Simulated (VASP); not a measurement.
# Ge (Fd-3m) in VASP: further runs, part 2 of 2

VASP 6.6.1.

## (3) Single point, PBE

File INCAR:

```
PREC = Accurate ; ENCUT = 500
EDIFF = 1E-6 ; ISMEAR = 0
SIGMA = 0.1 ; LREAL = F
LASPH = T ; NELM = 120
ALGO = Normal ; ISIF = 2
LWAVE = F ; LCHARG = F
GGA = PE ; NBANDS = 21
GGA_COMPAT = F
```

File KPOINTS:

```
Automatic mesh
0
Gamma
  12 12 12
```

File POSCAR:

```
Ge
1.0
    0.0000000000      2.8808467963      2.8808467963
    2.8808467963      0.0000000000      2.8808467963
    2.8808467963      2.8808467963      0.0000000000
Ge
2
Direct
    0.0000000000      0.0000000000      0.0000000000
    0.2500000000      0.2500000000      0.2500000000
```

Potentials or basis: VASP PAW PBE potentials, release 64 (Ge_d).

On the command line:

```bash
$ cat potpaw_PBE.64/Ge_d/POTCAR > POTCAR
$ mpirun -np 1 vasp_std > vasp.out
```

OUTCAR:

```text
PREC = Accurate
   ENCUT = 500
   EDIFF = 1E-6
   ISMEAR = 0
   LREAL = F
   LASPH = T
   NELM = 120
   ISIF = 2
   GGA = PE

 ion  position               nearest neighbor table
   1  0.000  0.000  0.000-   2 2.49   2 2.49   2 2.49   2 2.49
   2  0.250  0.250  0.250-   1 2.49   1 2.49   1 2.49   1 2.49

  LATTYP: Found a face centered cubic cell.
 ALAT       =     5.7616935926

  Lattice vectors:

 A1 = (   0.0000000000,   2.8808467963,   2.8808467963)
 A2 = (   2.8808467963,   0.0000000000,   2.8808467963)
 A3 = (   2.8808467963,   2.8808467963,   0.0000000000)

Analysis of symmetry for initial positions (statically):
=====================================================================
 Subroutine PRICEL returns:
 Original cell was already a primitive cell.

 Routine SETGRP: Setting up the symmetry group for a
 face centered cubic supercell.

 Subroutine GETGRP returns: Found 48 space group operations
 (whereof 24 operations were pure point group operations)
 out of a pool of 48 trial point group operations.

The static configuration has the point symmetry T_d .
 The point group associated with its full space group is O_h .

Analysis of symmetry for dynamics (positions and initial velocities):
=====================================================================
 Subroutine PRICEL returns:
 Original cell was already a primitive cell.

 Routine SETGRP: Setting up the symmetry group for a
 face centered cubic supercell.

 Subroutine GETGRP returns: Found 48 space group operations
 (whereof 24 operations were pure point group operations)
 out of a pool of 48 trial point group operations.

The dynamic configuration has the point symmetry T_d .
 The point group associated with its full space group is O_h .

 Subroutine INISYM returns: Found 48 space group operations
 (whereof 24 operations are pure point group operations),
 and found     1 'primitive' translations

[... 110 lines left out ...]
   EFERMI_NEDOS =   21; number of points for ismear=-14 and -15
   IALGO  =     38    algorithm
   IMIX   =      4    mixing-type and parameters
     AMIX     =   0.40;   BMIX     =  1.00
     AMIX_MAG =   1.60;   BMIX_MAG =  1.00
  volume/ion in A,a.u.               =      23.91       161.35
  Fermi-wavevector in a.u.,A,eV,Ry     =   1.369611  2.588190 25.522288  1.875835
  Thomas-Fermi vector in A             =   2.495471
   LORBIT       =      0    0 simple, 1 ext, 2 COOP (PROOUT), +10 PAW based schemes
   GGA     = PE    functional components
   LHFCALC =     F    Hartree Fock is set to
   AEXX    =    0.0000 exact exchange contribution
   IVDW    =     0    specifies the selected vdW correction
   LEPSILON=     F    determine dielectric tensor
   LRPA    =     F    only Hartree local field effects (RPA)
 non-spin polarized calculation
 Gauss-broadening in eV      SIGMA  =   0.10
  energy-cutoff  :      500.00
  volume of cell :       47.82
 maximum number of plane-waves:      1243
 NGX is ok and might be reduce to    30

 number of electron      27.9999979 magnetization

 Free energy of the ion-electron system (eV)
  ---------------------------------------------------
  ext. energy  EPLUGINS =         0.00000000
  ---------------------------------------------------
  free energy    TOTEN  =        -9.03577002 eV

  energy without entropy =       -9.03532382  energy(sigma->0) =       -9.03554692

 E-fermi :   4.4537     XC(G=0):  -9.6686

 val. band max:        4.3203088037   @ k =   0.0833   0.0000   0.0000
 cond. band min:       4.4746112352   @ k =   0.0000   0.0000   0.0000
 fundamental gap:      0.1543024315
 Fermi energy:         4.4536648312

 k-point     1 :       0.0000    0.0000    0.0000
  band No.  band energies     occupation
      1     -20.2715      2.00000
      2     -20.2715      2.00000
      3     -20.2715      2.00000
      4     -20.2394      2.00000
      5     -20.2394      2.00000
      6     -20.0565      2.00000
[... 565 lines left out ...]
     20      13.9701      0.00000
     21      14.5835      0.00000

 [... further k-points ...]

------------------------ aborting loop because EDIFF is reached ----------------------------------------

  FORCE on cell =-STRESS in cart. coord.  units (eV):
  Direction    XX          YY          ZZ          XY          YZ          ZX
  --------------------------------------------------------------------------------------
  -------------------------------------------------------------------------------------
  Total       -0.0364262     -0.0364262     -0.0364262      0.0000000      0.0000000     -0.0000000
  in kB       -1.2204902     -1.2204902     -1.2204902      0.0000000      0.0000000     -0.0000000
  external PRESSURE =      -1.2204902 kB  Pullay stress =       0.0000000 kB

 VOLUME and BASIS-vectors are now :
 -----------------------------------------------------------------------------
  energy-cutoff  :      500.00
  volume of cell :       47.82
      direct lattice vectors                 reciprocal lattice vectors
     0.000000000  2.880846796  2.880846796    -0.173560080  0.173560080  0.173560080
     2.880846796  0.000000000  2.880846796     0.173560080 -0.173560080  0.173560080
     2.880846796  2.880846796  0.000000000     0.173560080  0.173560080 -0.173560080

 POSITION                                       TOTAL-FORCE (eV/Angst)
 -----------------------------------------------------------------------------------
      0.00000      0.00000      0.00000         0.000000      0.000000      0.000000
      1.44042      1.44042      1.44042        -0.000000     -0.000000     -0.000000
 -----------------------------------------------------------------------------------
    total drift:                                0.000000     -0.000000      0.000000

  FREE ENERGIE OF THE ION-ELECTRON SYSTEM (eV)
  ---------------------------------------------------
  free  energy   TOTEN  =        -9.0357700156 eV

  energy  without entropy=       -9.0353238170  energy(sigma->0) =       -9.03554692
```

OSZICAR:

```text
N       E                     dE             d eps       ncg     rms          rms(c)
DAV:   1     0.188334578373E+03    0.18833E+03   -0.14152E+04  3311   0.348E+03
DAV:   2     0.186762726578E+02   -0.16966E+03   -0.16469E+03  3029   0.617E+02
DAV:   3    -0.817217911796E+01   -0.26848E+02   -0.26664E+02  3479   0.142E+02
DAV:   4    -0.909134964813E+01   -0.91917E+00   -0.91828E+00  3424   0.307E+01
DAV:   5    -0.910677673972E+01   -0.15427E-01   -0.15427E-01  3427   0.442E+00    0.297E+00
DAV:   6    -0.905931993794E+01    0.47457E-01   -0.19266E-02  3705   0.148E+00    0.176E+00
DAV:   7    -0.903395205544E+01    0.25368E-01   -0.41248E-02  3228   0.193E+00    0.144E-01
DAV:   8    -0.903557517381E+01   -0.16231E-02   -0.57265E-03  3409   0.978E-01    0.408E-02
DAV:   9    -0.903573817277E+01   -0.16300E-03   -0.24585E-04  3423   0.222E-01    0.154E-02
DAV:  10    -0.903576783616E+01   -0.29663E-04   -0.50607E-05  3920   0.665E-02    0.569E-03
DAV:  11    -0.903577008518E+01   -0.22490E-05   -0.71180E-06  3777   0.440E-02    0.166E-03
DAV:  12    -0.903577001564E+01    0.69535E-07   -0.44069E-07  2142   0.137E-02
   1 F= -.90357700E+01 E0= -.90355469E+01  d E =-.446199E-03
```

stdout:

```text
POSCAR found type information on POSCAR Ge
 POSCAR found :  1 types and       2 ions
 scaLAPACK will be used
 LDA part: xc-table for (Slater+PW92), standard interpolation
 POSCAR, INCAR and KPOINTS ok, starting setup
 FFT: planning ... GRIDC
 FFT: planning ... GRID_SOFT
 FFT: planning ... GRID
 WAVECAR not read
 entering main loop
```

Run time: 60 s. Hardware: 1 thread of Intel Xeon 8259CL, shared host; peak memory 0.2 GiB.

What came out:

- Free energy: -9.0358 eV
- Pressure: -0.1 GPa
- Band gap on the k mesh: zero (filled and empty bands touch)

Levels at points of the mesh, in eV from the Fermi level:
| k point | band 12 | band 13 | band 14 | band 15 | band 16 | band 17 |
| --- | --- | --- | --- | --- | --- | --- |
| (0.00, 0.00, 0.00) | -0.43 | 0.02 | 0.02 | 0.02 | 2.55 | 2.55 |
| (0.50, 0.00, 0.00) | -7.34 | -1.30 | -1.30 | 0.04 | 3.74 | 3.74 |
| (0.50, 0.50, 0.00) | -8.67 | -2.87 | -2.87 | 0.84 | 0.84 | 9.09 |

Caveat: semilocal functionals underestimate gaps, and a narrow one can read as zero.

The gap in the log of VASP goes by the Fermi energy; the results here count the filled bands.